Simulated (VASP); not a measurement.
**HoMoN2: single point with PBE**

The system is HoMoN2.

```
Ho Mo N
1.0
     3.23333    0.00000    0.00000
     0.00000    3.23333    0.00000
     0.00000    0.00000    4.58626
Ho Mo N
1 1 2
Direct
  0.00000 0.00000 0.00000
  0.50000 0.50000 0.50000
  0.50000 0.50000 0.00000
  0.00000 0.00000 0.50000
```

The cell was generated, and may not be a known phase.

- Program: VASP 6.6.1
- Task: single point
- Functional: PBE
- Potentials or basis: VASP PAW PBE potentials, release 64 (Ho_3, Mo_sv, N), 4f in core
- Cutoff: 600 eV
- k mesh: 4 × 4 × 3
- Occupations: gaussian, width 0.15 eV
- Spin: collinear spin
- Starting moments: [0.0, 1.0, 0.0, 0.0] μB
- Dipole correction: no
- Further INCAR settings: ALGO = Normal; EDIFF = 1e-06; NBANDS = 28

```yaml
Pressure: 1.4 GPa
Net_moment: -0.08 μB per cell
Site_moments: Ho -0.00; Mo -0.06; N -0.00, -0.02 μB
Valence_electrons_inside_the_program's_atomic_spheres: Ho 9.46; Mo 12.14; N 3.72, 3.64
```

Levels at points of the mesh, in eV from the Fermi level:
Spin up:
| k point | band 14 | band 15 | band 16 | band 17 | band 18 | band 19 | band 20 | band 21 |
| --- | --- | --- | --- | --- | --- | --- | --- | --- |
| (0.00, 0.00, 0.00) | -1.83 | -1.39 | -1.39 | -1.07 | -1.07 | -0.32 | 0.37 | 0.84 |
| (0.50, 0.00, 0.00) | -4.05 | -4.02 | -0.42 | 0.48 | 0.70 | 1.73 | 3.86 | 4.91 |
| (0.50, 0.50, 0.00) | -2.73 | -2.06 | -1.71 | -1.71 | 0.87 | 1.21 | 1.61 | 4.95 |
Spin down:
```
           k point  band 14  band 15  band 16  band 17  band 18  band 19  band 20  band 21
(0.00, 0.00, 0.00)    -1.85    -1.40    -1.40    -1.10    -1.10    -0.34     0.34     0.82
(0.50, 0.00, 0.00)    -4.08    -4.03    -0.46     0.41     0.67     1.69     3.86     4.88
(0.50, 0.50, 0.00)    -2.73    -2.08    -1.72    -1.72     0.84     1.11     1.59     4.94
```

Run time: 25 s on 1 thread of Intel(R) Xeon(R) 6975P-C (Granite Rapids) (shared host), peak memory 0.22 GiB.

Caveat: the k points lie up to 0.49 Å⁻¹ apart; the magnetic or orbital state may not be the lowest; spin-orbit coupling is left out, which moves the levels of the heavy elements; the 4f electrons are frozen in the core, so they carry no moment and show no levels. With open d or f shells a metallic result of PBE can be an artefact of self-interaction; +U or a hybrid may open a gap.
